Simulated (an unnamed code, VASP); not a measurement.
## Two plane-wave programs on Mo

```
CELL_PARAMETERS angstrom
-1.57100 1.59457 1.57100
1.57100 -1.59457 1.57100
1.57100 1.59457 -1.57100
ATOMIC_POSITIONS crystal
Mo 0.00000 0.00000 0.00000
```

Change from the starting cell: strain +0.0150 x Voigt [0, 1, 0, 0, 0, 0], atoms carried along.

Alike in both runs: task single point; functional PBEsol; k mesh 22 × 22 × 22; occupations gaussian, width 0.15 eV; no spin polarisation.

```csv
,VASP,unnamed code
version,VASP 6.6.1,unnamed code
potentials or method,"VASP PAW PBE potentials, release 64 (Mo_sv)","scalar-relativistic, plane waves, PAW"
plane-wave cutoff (eV),520,420
valence electrons in the cell,14,14
```

|  | VASP | unnamed code | unnamed code less VASP |
| --- | --- | --- | --- |
| gap on the k mesh at the Fermi level (eV) | none | none | - |
| pressure (GPa) | -6.5 | -7.0 | -0.52 |
| traceless stress, the component that is largest in VASP (GPa) | -2.93 | -2.93 | -0.001 |

VASP's potentials were made for PBE, not for PBEsol. A gap of «none» marks a metal or a gap that the smearing closes.

Cost of the runs:

|  | VASP | unnamed code |
| --- | --- | --- |
| wall time | not given | 5.6 s |
| run on | 1 core | 1 thread |
| processor | Intel Xeon 6975P-C (Granite Rapids) | Arm Neoverse V2 |
| launch command | `mpirun -np 1 vasp_std > vasp.out` | `dft run input.yaml --threads 1 --pin off --max-ram 2560MiB --backend cpu --events-out ev --progress --plain --runs-dir out` |

Each time is that of a single run on a shared host, so it is rough. A time includes anything else that the run computed. The unnamed code was a development build. These times show the scale of the cost.
